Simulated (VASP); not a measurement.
## AgPtC2N2: single point with PBE

Crystal: AgPtC2N2.

```
CELL_PARAMETERS angstrom
3.00806 -0.28710 0.34068
-1.05954 5.91566 -0.68563
0.39007 -2.76966 5.36217
ATOMIC_POSITIONS crystal
Ag 0.00000 0.00000 0.00000
Pt 0.50000 0.50000 0.50000
C 0.20010 0.19844 0.80213
C 0.79990 0.80156 0.19787
N 0.31268 0.31069 0.68806
N 0.68732 0.68931 0.31194
```

```json
{
 "Program": "VASP 6.6.1",
 "Task": "single point",
 "Functional": "PBE",
 "Potentials or basis": "VASP PAW PBE potentials, release 64 (Ag, Pt, C, N)",
 "Cutoff": "600 eV",
 "k mesh": "4 × 4 × 2",
 "Occupations": "gaussian, width 0.1 eV",
 "Spin": "collinear spin",
 "Starting moments": "[1.0, 1.0, 0.0, 0.0, 0.0, 0.0] μB"
}
```

The pressure is 0.4 GPa. The largest force is 0.386 eV/Å. The net moment is 0.00 μB per cell. The valence electrons inside the program's atomic spheres are Ag 9.92; Pt 9.23; C 2.59; N 3.92.

Forces on the atoms (eV/Å):
```
Ag   0.000  0.000  0.000
Pt   0.000  0.000  0.000
C   -0.056 -0.307  0.227
C    0.056  0.307 -0.227
N    0.051  0.289 -0.213
N   -0.051 -0.289  0.213
```

Stress tensor (GPa, compression positive):
```
-0.15  0.07 -0.11
 0.07  0.99 -0.59
-0.11 -0.59  0.29
```

Levels at points of the mesh, in eV from the Fermi level:
Spin up:
```tsv
k point	band 15	band 16	band 17	band 18	band 19	band 20	band 21	band 22	band 23	band 24
(0.00, 0.00, 0.00)	-2.65	-2.32	-1.16	-0.63	-0.35	0.01	0.82	5.68	5.96	6.65
(0.50, 0.00, 0.00)	-2.34	-2.13	-1.34	-0.93	-0.55	1.33	3.01	3.35	5.00	5.24
(0.00, 0.50, 0.00)	-2.51	-2.22	-1.99	-1.07	-0.77	-0.43	3.92	4.84	5.44	6.30
(0.50, 0.50, 0.00)	-1.85	-1.51	-0.77	-0.71	-0.02	1.06	1.53	3.32	4.67	4.77
(0.00, 0.00, 0.50)	-2.50	-2.21	-2.01	-1.01	-0.77	-0.42	3.81	4.78	5.43	6.37
(0.50, 0.00, 0.50)	-1.86	-1.53	-0.78	-0.60	0.03	0.77	1.67	3.78	4.84	5.30
(0.00, 0.50, 0.50)	-2.73	-2.67	-0.63	-0.56	-0.25	0.49	3.20	4.74	4.96	5.66
(0.50, 0.50, 0.50)	-2.33	-2.13	-1.35	-0.92	-0.55	1.33	3.02	3.36	5.02	5.22
```
Spin down:
```
           k point  band 16  band 17  band 18  band 19  band 20  band 21  band 22  band 23
(0.00, 0.00, 0.00)    -2.32    -1.16    -0.63    -0.35     0.01     0.82     5.68     5.96
(0.50, 0.00, 0.00)    -2.13    -1.34    -0.93    -0.55     1.33     3.01     3.35     5.00
(0.00, 0.50, 0.00)    -2.22    -1.99    -1.07    -0.77    -0.43     3.92     4.84     5.44
(0.50, 0.50, 0.00)    -1.51    -0.77    -0.71    -0.02     1.06     1.53     3.32     4.67
(0.00, 0.00, 0.50)    -2.21    -2.01    -1.01    -0.77    -0.42     3.81     4.78     5.43
(0.50, 0.00, 0.50)    -1.53    -0.78    -0.60     0.03     0.77     1.67     3.78     4.84
(0.00, 0.50, 0.50)    -2.67    -0.63    -0.56    -0.25     0.49     3.20     4.74     4.96
(0.50, 0.50, 0.50)    -2.13    -1.35    -0.92    -0.55     1.33     3.02     3.36     5.02
```

Run time: 3.1 min on 1 thread of Oxide Virtual Turin-like Processor, with other jobs on the host, peak memory 0.3 GiB.

Caveat: the k points lie up to 0.54 Å⁻¹ apart; spin-orbit coupling is left out, which moves the levels of the heavy elements.
